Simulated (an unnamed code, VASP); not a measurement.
## AlN in VASP and in the unnamed code

The input POSCAR:

```
AlN
1.0
    0.0000000000      2.0592458212      2.0592458212
    2.0592458212      0.0000000000      2.0592458212
    2.0592458212      2.0592458212      0.0000000000
Al N
1 1
Direct
    0.0000000000      0.0000000000      0.0000000000
    0.5000000000      0.5000000000      0.5000000000
```

INCAR.step1

```
ALGO = Normal ; EDIFF = 1E-5
ENCUT = 520 ; GGA = PE
ISIF = 2 ; ISMEAR = 0
LASPH = True ; LCHARG = False
LREAL = False ; LWAVE = True
NBANDS = 11 ; NELM = 100
PREC = Accurate ; SIGMA = 0.01
```

Contents of INCAR.step2:

```
ALGO = Normal ; EDIFF = 1E-6
ENCUT = 520 ; GGA = PE
HFSCREEN = 0.2079 ; ISIF = 2
ISMEAR = 0 ; ISTART = 1
LASPH = True ; LCHARG = False
LHFCALC = True ; LREAL = False
LWAVE = False ; NBANDS = 11
NELM = 100 ; PREC = Accurate
PRECFOCK = Normal ; SIGMA = 0.01
```

File KPOINTS:

```
k-points
0
Gamma
  8 8 8
```

Input for the unnamed code:

```yaml
crystal:
  lattice:
    - [0.0, 2.0592458212, 2.0592458212]
    - [2.0592458212, 0.0, 2.0592458212]
    - [2.0592458212, 2.0592458212, 0.0]
  atoms:
    - { symbol: Al, position: [0.0, 0.0, 0.0] }
    - { symbol: "N", position: [0.5, 0.5, 0.5] }
kpoints:
  mp_grid: { grid: [8, 8, 8] }
  band_path:
    path:
      - [0.0, 0.0, 0.0]
      - [0.5, 0.0, 0.5]
      - [0.625, 0.25, 0.625]
      - [0.375, 0.375, 0.75]
      - [0.5, 0.5, 0.5]
      - [0.5, 0.25, 0.75]
      - [0.0, 0.5, 0.5]
    npoints: 1
hamiltonian:
  xc: hse06
scf:
  occupations: { method: fixed }
  n_extra_bands: 4
output:
  forces: true
  stress: true
  eigenvalues: true
  write_density: true
  write_potential: true
  elf: true
  volumetric_format: npy
```

Change from the starting cell: hydrostatic strain +2.0%.

Alike in both runs: task single point; functional HSE06; k mesh 8 × 8 × 8; no spin polarisation.

```csv
,VASP,unnamed code
version,VASP 6.6.1,unnamed code
potentials or method,"VASP PAW PBE potentials, release 64 (Al, N)","plane waves, PAW"
plane-wave cutoff (eV),520,420
occupations,"gaussian, width 0.01 eV",fixed
valence electrons in the cell,8,8
```

|  | VASP | unnamed code | unnamed code less VASP |
| --- | --- | --- | --- |
| gap on the k mesh at the Fermi level (eV) | 5.40 | 5.47 | +0.066 |
| pressure (GPa) | -16.0 | -16.1 | -0.08 |

The unnamed code's warnings: stress exchange threshold loose, stress scf threshold loose.

Run times:

|  | VASP | unnamed code |
| --- | --- | --- |
| wall time | not given | 16 s |
| run on | 1 core | 2 threads |
| processor | AMD EPYC 7R43 (Zen 3) | AMD EPYC 7R13 (Zen 3) |
| GPUs | none | 1 NVIDIA H100 GPU |
| launch command | `mpirun -np 1 vasp_std > vasp.out` | not recorded |

Each run was timed once on a host shared with other jobs, which can slow it. A time includes anything else that the run computed. The unnamed code was a development build.
